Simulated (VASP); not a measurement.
CdTe: single point with PBE

CdTe:

```
Cd Te
1.0
     4.71983    0.00000    0.00000
    -2.35992    4.08750    0.00000
     0.00000    0.00000   10.63566
Cd Te
3 3
Direct
  0.00000 0.49996 0.66667
  0.50004 0.50004 0.00000
  0.49996 0.00000 0.33333
  0.00000 0.49999 0.16667
  0.50001 0.50001 0.50000
  0.49999 0.00000 0.83333
```

```
Program                : VASP 6.6.1
Task                   : single point
Functional             : PBE
Potentials or basis    : VASP PAW PBE potentials, release 64 (Cd, Te)
Cutoff                 : 500 eV
k mesh                 : 12 × 12 × 4
Occupations            : gaussian, width 0.1 eV
Spin                   : no spin polarisation
Dipole correction      : no
Further INCAR settings : ALGO = Normal; EDIFF = 1e-06; NBANDS = 36
```

```json
{"Pressure": "-1.9 GPa", "Band gap on the k mesh": "zero (filled and empty bands overlap)"}
```

Levels at points of the mesh, in eV from the Fermi level:
```
           k point  band 23  band 24  band 25  band 26  band 27  band 28  band 29  band 30  band 31  band 32
(0.00, 0.00, 0.00)    -0.62    -0.58    -0.58    -0.42    -0.25    -0.10     2.28     2.28     3.81     3.81
(0.50, 0.00, 0.00)    -1.94    -1.46    -1.26    -1.05    -0.98     1.60     1.61     2.19     3.01     3.03
(0.00, 0.00, 0.50)    -1.42    -0.60    -0.49    -0.49    -0.12     1.45     1.45     2.52     3.17     4.67
(0.50, 0.00, 0.50)    -1.99    -1.45    -1.39    -1.15    -0.91     1.10     2.13     2.62     3.04     4.34
```

Run time: 13 min on 1 thread of Oxide Virtual Turin-like Processor (shared host), peak memory 0.53 GiB.

Caveat: semilocal functionals underestimate gaps, and a narrow one can read as zero; spin-orbit coupling is left out, which moves the levels of the heavy elements.
